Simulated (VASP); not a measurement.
# TePtS3 (Pm-3m) in VASP: further runs, part 2 of 3

VASP 6.6.1. The steps go on from the part before.

## (3) Single point, PBE

This run uses another cell than the first one, of 20.93 Å³/atom.

INCAR reads:

```
PREC     = Accurate       # precision mode
ENCUT    = 520            # plane-wave cutoff, eV
EDIFF    = 1E-6           # SCF threshold, eV
ISMEAR   = 0              # smearing method
SIGMA    = 0.1            # smearing width, eV
LREAL    = False          # projectors in reciprocal space
LASPH    = True           # aspherical terms in the spheres
NELM     = 80             # most SCF steps
ALGO     = Normal         # electronic algorithm
ISIF     = 2              # what is computed and relaxed
LWAVE    = False          # write WAVECAR
LCHARG   = False          # write CHGCAR
GGA      = PE             # functional
NBANDS   = 25             # bands
```

KPOINTS reads:

```
Automatic mesh
0
Gamma
  8 8 8
```

POSCAR reads:

```
TePtS3
1.0
    4.7124676440      0.0000000000      0.0000000000
    0.0000000000      4.7124676440      0.0000000000
    0.0000000000      0.0000000000      4.7124676440
Te Pt S
1 1 3
Direct
    0.0000000000      0.0000000000      0.0000000000
    0.5000000000      0.5000000000      0.5000000000
    0.5000000000      0.0000000000      0.5000000000
    0.0000000000      0.5000000000      0.5000000000
    0.5000000000      0.5000000000      0.0000000000
```

Potentials or basis: VASP PAW PBE potentials, release 64 (Te, Pt, S).

Launch:

```sh
> cat potpaw_PBE.64/Te/POTCAR potpaw_PBE.64/Pt/POTCAR potpaw_PBE.64/S/POTCAR > POTCAR
> mpirun -np 1 vasp_std > vasp.out
```

OUTCAR:

```text
PREC = Accurate
   ENCUT = 520
   EDIFF = 1E-6
   ISMEAR = 0
   LREAL = False
   LASPH = True
   NELM = 80
   ISIF = 2
   GGA = PE

 ion  position               nearest neighbor table
   1  0.000  0.000  0.000-
   2  0.500  0.500  0.500-   3 2.36   4 2.36   5 2.36   5 2.36   3 2.36   4 2.36
   3  0.500  0.000  0.500-   2 2.36   2 2.36
   4  0.000  0.500  0.500-   2 2.36   2 2.36
   5  0.500  0.500  0.000-   2 2.36   2 2.36

  LATTYP: Found a simple cubic cell.
 ALAT       =     4.7124676440

  Lattice vectors:

 A1 = (   4.7124676440,   0.0000000000,   0.0000000000)
 A2 = (   0.0000000000,   4.7124676440,   0.0000000000)
 A3 = (   0.0000000000,   0.0000000000,   4.7124676440)

Analysis of symmetry for initial positions (statically):
=====================================================================
 Subroutine PRICEL returns:
 Original cell was already a primitive cell.

 Routine SETGRP: Setting up the symmetry group for a
 simple cubic supercell.

 Subroutine GETGRP returns: Found 48 space group operations
 (whereof 48 operations were pure point group operations)
 out of a pool of 48 trial point group operations.

The static configuration has the point symmetry O_h .

Analysis of symmetry for dynamics (positions and initial velocities):
=====================================================================
 Subroutine PRICEL returns:
 Original cell was already a primitive cell.

 Routine SETGRP: Setting up the symmetry group for a
 simple cubic supercell.

 Subroutine GETGRP returns: Found 48 space group operations
 (whereof 48 operations were pure point group operations)
 out of a pool of 48 trial point group operations.

The dynamic configuration has the point symmetry O_h .

 Subroutine INISYM returns: Found 48 space group operations
 (whereof 48 operations are pure point group operations),
 and found     1 'primitive' translations

----------------------------------------------------------------------------------------

                                     Primitive cell

  volume of cell :     104.6514

  direct lattice vectors                    reciprocal lattice vectors
     4.712467644  0.000000000  0.000000000     0.212203048  0.000000000  0.000000000
     0.000000000  4.712467644  0.000000000     0.000000000  0.212203048  0.000000000
     0.000000000  0.000000000  4.712467644     0.000000000  0.000000000  0.212203048

  length of vectors
     4.712467644  4.712467644  4.712467644     0.212203048  0.212203048  0.212203048

  position of ions in fractional coordinates (direct lattice)
     0.000000000  0.000000000  0.000000000
     0.500000000  0.500000000  0.500000000
     0.500000000  0.000000000  0.500000000
     0.000000000  0.500000000  0.500000000
     0.500000000  0.500000000  0.000000000

  ion indices of the primitive-cell ions
   primitive index   ion index
                 1           1
                 2           2
                 3           3
                 4           4
                 5           5

----------------------------------------------------------------------------------------

 KPOINTS: Automatic mesh

Automatic generation of k-mesh.
 Grid dimensions read from file:
 generate k-points for:    8    8    8

 Generating k-lattice:

  Cartesian coordinates                     Fractional coordinates (reciprocal lattice)
     0.026525381  0.000000000  0.000000000     0.125000000  0.000000000  0.000000000
     0.000000000  0.026525381  0.000000000     0.000000000  0.125000000  0.000000000
     0.000000000  0.000000000  0.026525381     0.000000000  0.000000000  0.125000000

  Length of vectors
     0.026525381  0.026525381  0.026525381

  Shift w.r.t. Gamma in fractional coordinates (k-lattice)
     0.000000000  0.000000000  0.000000000

 Subroutine IBZKPT returns following result:
 ===========================================

 Found     35 irreducible k-points:

 Following reciprocal coordinates:
            Coordinates               Weight
  0.000000  0.000000  0.000000      1.000000
  0.125000  0.000000  0.000000      6.000000
  0.250000  0.000000  0.000000      6.000000
  0.375000  0.000000  0.000000      6.000000
  0.500000  0.000000  0.000000      3.000000
  0.125000  0.125000  0.000000     12.000000
[... 16 lines left out ...]
  0.375000  0.375000  0.125000     24.000000
  0.500000  0.375000  0.125000     24.000000
 [... further k-points ...]
   k-points           NKPTS =     35   k-points in BZ     NKDIM =     35   number of bands    NBANDS=     25
   number of dos      NEDOS =    301   number of ions     NIONS =      5
   total plane-waves  NPLWV =  46656
   dimension x,y,z NGX =    36 NGY =   36 NGZ =   36
   dimension x,y,z NGXF=    72 NGYF=   72 NGZF=   72
   ions per type =               1   1   3
   NGX,Y,Z   is equivalent  to a cutoff of  12.70, 12.70, 12.70 a.u.
   NGXF,Y,Z  is equivalent  to a cutoff of  25.40, 25.40, 25.40 a.u.
 SYSTEM =  unknown system
   PREC   = accura    normal or accurate (medium, high low for compatibility)
   ISTART =      0    job   : 0-new  1-cont  2-samecut
   ICHARG =      2    charge: 1-file 2-atom 10-const
   ISPIN  =      1    spin polarized calculation?
   LNONCOLLINEAR =      F non collinear calculations
   LSORBIT =      F    spin-orbit coupling
   LASPH  =      T    aspherical Exc in radial PAW
   ENCUT  =  520.0 eV  38.22 Ry    6.18 a.u.   8.76  8.76  8.76*2*pi/ulx,y,z
   NELM   =     80;   NELMIN=  2; NELMDL= -5     # of ELM steps
   EDIFF  = 0.1E-05   stopping-criterion for ELM
   LREAL  =      F    real-space projection
   EDIFFG = 0.1E-04   stopping-criterion for IOM
   NSW    =      0    number of steps for IOM
   IBRION =     -1    ionic relax: 0-MD 1-quasi-New 2-CG
   NFREE  =      0    steps in history (QN), initial steepest desc. (CG)
   ISIF   =      2    stress and relaxation
   ISYM   =      2    0-nonsym 1-usesym 2-fastsym
   POTIM  = 0.5000    time-step for ionic-motion
   TEBEG  =    0.0;   TEEND  =   0.0 temperature during run
   PSTRESS=    0.0 pullay stress
   NELECT =      34.0000    total number of electrons
   NUPDOWN=      -1.0000    fix difference up-down
   EMIN   =  10.00;   EMAX   =-10.00  energy-range for DOS
   EFERMI =   0.00;   METHOD = LEGACY
   ISMEAR =     0;   SIGMA  =   0.10  broadening in eV -4-tet -1-fermi 0-gaus
   EFERMI_NEDOS =   21; number of points for ismear=-14 and -15
   IALGO  =     38    algorithm
   IMIX   =      4    mixing-type and parameters
     AMIX     =   0.40;   BMIX     =  1.00
     AMIX_MAG =   1.60;   BMIX_MAG =  1.00
  volume/ion in A,a.u.               =      20.93       141.24
  Fermi-wavevector in a.u.,A,eV,Ry     =   1.125432  2.126759 17.233114  1.266598
  Thomas-Fermi vector in A             =   2.262109
   LORBIT       =      0    0 simple, 1 ext, 2 COOP (PROOUT), +10 PAW based schemes
   GGA     = PE    functional components
   LHFCALC =     F    Hartree Fock is set to
   AEXX    =    0.0000 exact exchange contribution
   IVDW    =     0    specifies the selected vdW correction
   LEPSILON=     F    determine dielectric tensor
   LRPA    =     F    only Hartree local field effects (RPA)
 non-spin polarized calculation
 Gauss-broadening in eV      SIGMA  =   0.10
  energy-cutoff  :      520.00
  volume of cell :      104.65
 maximum number of plane-waves:      2872
 NGX is ok and might be reduce to    36

 number of electron      34.0000009 magnetization

 Free energy of the ion-electron system (eV)
  ---------------------------------------------------
  ext. energy  EPLUGINS =         0.00000000
  ---------------------------------------------------
  free energy    TOTEN  =       -19.34557747 eV

  energy without entropy =      -19.31659475  energy(sigma->0) =      -19.33108611

 E-fermi :   6.0543     XC(G=0): -10.3645

 val. band max:        6.0520083344   @ k =   0.5000   0.5000   0.1250
 cond. band min:       6.0757894839   @ k =   0.5000   0.3750   0.3750
 fundamental gap:      0.0237811494
 Fermi energy:         6.0543228421

 k-point     1 :       0.0000    0.0000    0.0000
  band No.  band energies     occupation
      1      -8.3077      2.00000
      2      -6.3023      2.00000
      3      -6.3023      2.00000
      4      -4.0168      2.00000
      5       1.1821      2.00000
      6       1.1821      2.00000
[... 661 lines left out ...]
     24      14.2240      0.00000
     25      14.9304      0.00000

 [... further k-points ...]

------------------------ aborting loop because EDIFF is reached ----------------------------------------

  FORCE on cell =-STRESS in cart. coord.  units (eV):
  Direction    XX          YY          ZZ          XY          YZ          ZX
  --------------------------------------------------------------------------------------
  -------------------------------------------------------------------------------------
  Total       -0.1203918     -0.1203918     -0.1203918      0.0000000     -0.0000000      0.0000000
  in kB       -1.8431574     -1.8431574     -1.8431574      0.0000000     -0.0000000      0.0000000
  external PRESSURE =      -1.8431574 kB  Pullay stress =       0.0000000 kB

 VOLUME and BASIS-vectors are now :
 -----------------------------------------------------------------------------
  energy-cutoff  :      520.00
  volume of cell :      104.65
      direct lattice vectors                 reciprocal lattice vectors
     4.712467644  0.000000000  0.000000000     0.212203048  0.000000000  0.000000000
     0.000000000  4.712467644  0.000000000     0.000000000  0.212203048  0.000000000
     0.000000000  0.000000000  4.712467644     0.000000000  0.000000000  0.212203048

 POSITION                                       TOTAL-FORCE (eV/Angst)
 -----------------------------------------------------------------------------------
      0.00000      0.00000      0.00000         0.000000      0.000000      0.000000
      2.35623      2.35623      2.35623         0.000000      0.000000      0.000000
      2.35623      0.00000      2.35623         0.000000      0.000000      0.000000
      0.00000      2.35623      2.35623         0.000000      0.000000      0.000000
      2.35623      2.35623      0.00000         0.000000      0.000000      0.000000
 -----------------------------------------------------------------------------------
    total drift:                                0.000000      0.000000      0.000000

  FREE ENERGIE OF THE ION-ELECTRON SYSTEM (eV)
  ---------------------------------------------------
  free  energy   TOTEN  =       -19.3455774709 eV

  energy  without entropy=      -19.3165947545  energy(sigma->0) =      -19.33108611
```

Wall time 44 s (1 thread of Intel Xeon Platinum 8488C (Sapphire Rapids), shared host); peak memory 0.26 GiB.

What came out:

| Property | Result |
| --- | --- |
| Free energy | -19.3456 eV |
| Pressure | -0.2 GPa |
| Band gap on the k mesh | zero (bands 17 and 18 overlap by 3.57 eV) |

Levels at points of the mesh, in eV from the Fermi level:
```csv
k point,band 15,band 16,band 17,band 18,band 19,band 20
"(0.00, 0.00, 0.00)",-1.59,-1.27,-1.27,-1.27,1.61,1.61
"(0.50, 0.00, 0.00)",-1.45,-1.45,-0.93,-0.93,0.40,1.03
"(0.50, 0.50, 0.00)",-0.44,-0.27,-0.27,0.13,1.13,1.13
"(0.50, 0.50, 0.50)",0.17,0.17,2.30,2.30,2.30,4.91
```

Caveat: spin-orbit coupling is left out, which moves the levels of the heavy elements.

## (4) Single point, PBE, collinear spin

This run uses another cell than the first one, of 20.88 Å³/atom.

INCAR reads:

```
ALGO = Normal
EDIFF = 1E-7
ENCUT = 520
GGA = PE
ISIF = 2
ISMEAR = 0
ISPIN = 2
LASPH = T
LCHARG = T
LELF = T
LMAXMIX = 4
LORBIT = 11
LREAL = F
LVHAR = T
LWAVE = F
MAGMOM = 0 1 0 0 0
NBANDS = 29
NELM = 150
PREC = Accurate
SIGMA = 0.1
```

KPOINTS reads:

```
k-points
0
Gamma
  4 4 4
```

Changes to POSCAR since step 3:

```diff
@@ -2,5 +2,5 @@
 1.0
-    4.7124676440      0.0000000000      0.0000000000
-    0.0000000000      4.7124676440      0.0000000000
-    0.0000000000      0.0000000000      4.7124676440
+    4.7088368237      0.0000000000      0.0000000000
+    0.0000000000      4.7088368237      0.0000000000
+    0.0000000000      0.0000000000      4.7088368237
 Te Pt S
```

Potentials or basis: VASP PAW PBE potentials, release 64 (Te, Pt, S).

Launch:

```sh
> cat potpaw_PBE.64/Te/POTCAR potpaw_PBE.64/Pt/POTCAR potpaw_PBE.64/S/POTCAR > POTCAR
> mpirun -np 1 vasp_std > vasp.out
```

OUTCAR:

```text
EDIFF = 1E-7
   ENCUT = 520
   GGA = PE
   ISIF = 2
   ISMEAR = 0
   ISPIN = 2
   LASPH = T
   LORBIT = 11
   LREAL = F
   NELM = 150
   PREC = Accurate

 ion  position               nearest neighbor table
   1  0.000  0.000  0.000-
   2  0.500  0.500  0.500-   3 2.35   4 2.35   5 2.35   5 2.35   3 2.35   4 2.35
   3  0.500  0.000  0.500-   2 2.35   2 2.35
   4  0.000  0.500  0.500-   2 2.35   2 2.35
   5  0.500  0.500  0.000-   2 2.35   2 2.35

  LATTYP: Found a simple cubic cell.
 ALAT       =     4.7088368237

  Lattice vectors:

 A1 = (   4.7088368237,   0.0000000000,   0.0000000000)
 A2 = (   0.0000000000,   4.7088368237,   0.0000000000)
 A3 = (   0.0000000000,   0.0000000000,   4.7088368237)

Analysis of symmetry for initial positions (statically):
=====================================================================
 Subroutine PRICEL returns:
 Original cell was already a primitive cell.

 Routine SETGRP: Setting up the symmetry group for a
 simple cubic supercell.

 Subroutine GETGRP returns: Found 48 space group operations
 (whereof 48 operations were pure point group operations)
 out of a pool of 48 trial point group operations.

The static configuration has the point symmetry O_h .

Analysis of symmetry for dynamics (positions and initial velocities):
=====================================================================
 Subroutine PRICEL returns:
 Original cell was already a primitive cell.

 Routine SETGRP: Setting up the symmetry group for a
 simple cubic supercell.

 Subroutine GETGRP returns: Found 48 space group operations
 (whereof 48 operations were pure point group operations)
 out of a pool of 48 trial point group operations.

The dynamic configuration has the point symmetry O_h .

Analysis of structural, dynamic, and magnetic symmetry:
=====================================================================
[... 153 lines left out ...]

 val. band max:        6.1520043637   @ k =   0.5000   0.2500   0.0000
 cond. band min:       6.1951869493   @ k =   0.5000   0.5000   0.0000
 fundamental gap:      0.0431825856
 Fermi energy:         6.1582312704

 spin component 1

 k-point     1 :       0.0000    0.0000    0.0000
  band No.  band energies     occupation
      1      -8.3033      1.00000
      2      -6.2915      1.00000
      3      -6.2915      1.00000
      4      -3.9831      1.00000
      5       1.1945      1.00000
      6       1.1945      1.00000
[... 309 lines left out ...]
     28      15.1635      0.00000
     29      15.5948      0.00000
 Fermi energy:         6.1582312704

 spin component 2

 k-point     1 :       0.0000    0.0000    0.0000
  band No.  band energies     occupation
      1      -8.3034      1.00000
      2      -6.2915      1.00000
      3      -6.2915      1.00000
      4      -3.9831      1.00000
      5       1.1945      1.00000
      6       1.1945      1.00000
[... 309 lines left out ...]
     28      15.1635      0.00000
     29      15.5948      0.00000

------------------------ aborting loop because EDIFF is reached ----------------------------------------

  FORCE on cell =-STRESS in cart. coord.  units (eV):
  Direction    XX          YY          ZZ          XY          YZ          ZX
  --------------------------------------------------------------------------------------
  -------------------------------------------------------------------------------------
  Total       -0.2108357     -0.2108357     -0.2108357      0.0000000      0.0000000     -0.0000000
  in kB       -3.2352938     -3.2352938     -3.2352938      0.0000000      0.0000000     -0.0000000
  external PRESSURE =      -3.2352938 kB  Pullay stress =       0.0000000 kB

 VOLUME and BASIS-vectors are now :
 -----------------------------------------------------------------------------
  energy-cutoff  :      520.00
  volume of cell :      104.41
      direct lattice vectors                 reciprocal lattice vectors
     4.708836824  0.000000000  0.000000000     0.212366671  0.000000000  0.000000000
     0.000000000  4.708836824  0.000000000     0.000000000  0.212366671  0.000000000
     0.000000000  0.000000000  4.708836824     0.000000000  0.000000000  0.212366671

 POSITION                                       TOTAL-FORCE (eV/Angst)
 -----------------------------------------------------------------------------------
      0.00000      0.00000      0.00000         0.000000      0.000000      0.000000
      2.35442      2.35442      2.35442         0.000000      0.000000      0.000000
      2.35442      0.00000      2.35442         0.000000      0.000000      0.000000
      0.00000      2.35442      2.35442         0.000000      0.000000      0.000000
      2.35442      2.35442      0.00000         0.000000      0.000000      0.000000
 -----------------------------------------------------------------------------------
    total drift:                                0.000000      0.000000      0.000000

  FREE ENERGIE OF THE ION-ELECTRON SYSTEM (eV)
  ---------------------------------------------------
  free  energy   TOTEN  =       -19.6794062255 eV

  energy  without entropy=      -19.6528782897  energy(sigma->0) =      -19.66614226

 total charge

# of ion       s       p       d       tot
------------------------------------------
    1        1.458   1.565   0.031   3.054
    2        0.690   0.671   8.129   9.489
    3        1.375   2.228   0.000   3.604
    4        1.375   2.228   0.000   3.604
    5        1.375   2.228   0.000   3.604
--------------------------------------------------
tot          6.273   8.921   8.160  23.354

 magnetization (x)

# of ion       s       p       d       tot
------------------------------------------
    1       -0.000   0.000   0.000   0.000
    2       -0.000   0.000  -0.000  -0.000
    3       -0.000  -0.000   0.000  -0.000
    4       -0.000  -0.000   0.000  -0.000
    5       -0.000  -0.000   0.000  -0.000
--------------------------------------------------
tot         -0.000  -0.000  -0.000  -0.000
```

Run time: 46 s. Hardware: 1 thread of Intel Xeon Platinum 8488C (Sapphire Rapids), shared host; peak memory 0.26 GiB.

What came out:

| Quantity | Value |
| --- | --- |
| Free energy | -19.6794 eV |
| Pressure | -0.3 GPa |
| Band gap on the k mesh | zero (filled and empty bands overlap) |
| Net moment | 0.00 μB per cell |
| Valence electrons inside the program's atomic spheres | Te 3.05; Pt 9.49; S 3.60 |

Caveat: spin-orbit coupling is left out, which moves the levels of the heavy elements.

(Part 2 of 3 ends here.)

The gap in the log of VASP goes by the Fermi energy; the results here count the filled bands.